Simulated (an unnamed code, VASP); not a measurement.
**Two plane-wave programs on TaSe2**

```
CELL_PARAMETERS angstrom
3.42110 0.00000 0.00000
-1.71055 2.96276 0.00000
0.00000 0.00000 25.18000
ATOMIC_POSITIONS crystal
Se 0.33333 0.66667 0.56427
Se 0.33333 0.66667 0.69622
Ta 0.66667 0.33333 0.63004
```

Alike in both runs: task single point; functional PBEsol; dispersion D3(BJ); k mesh 12 × 12 × 1; occupations gaussian, width 0.04 eV; no spin polarisation.

|  | VASP | unnamed code |
| --- | --- | --- |
| version | VASP 6.6.1 | unnamed code |
| potentials or method | VASP PAW PBE potentials, release 64 (Se, Ta_pv), cutoff 400 eV | scalar-relativistic, plane waves, PAW |
| valence electrons in the cell | 23 | 45 |

```csv
,VASP,unnamed code,unnamed code less VASP
gap on the k mesh at the Fermi level (eV),none,none,-
rms of the force components (eV/Å),0.060,0.047,-0.0129
```

VASP's potentials were made for PBE, not for PBEsol, and the unnamed code warns of the same on its side. A gap of «none» marks a metal or a gap that the smearing closes. VASP's potentials hold 23 valence electrons a cell and the unnamed code's 45, so a difference there can come from the potentials and not from the codes.

Spin-orbit coupling is off throughout.

How long it took:

- unnamed code: 11 s of wall time on 2 threads of an Arm Neoverse V1, started by `dft run input.yaml --threads 2 --pin off --max-ram 5120MiB --backend cpu --events-out ev --progress --plain --runs-dir out`.

Each run was timed once on a host shared with other jobs, which can slow it. A time includes anything else that the run computed. The unnamed code was a development build. These times show the scale of the cost.
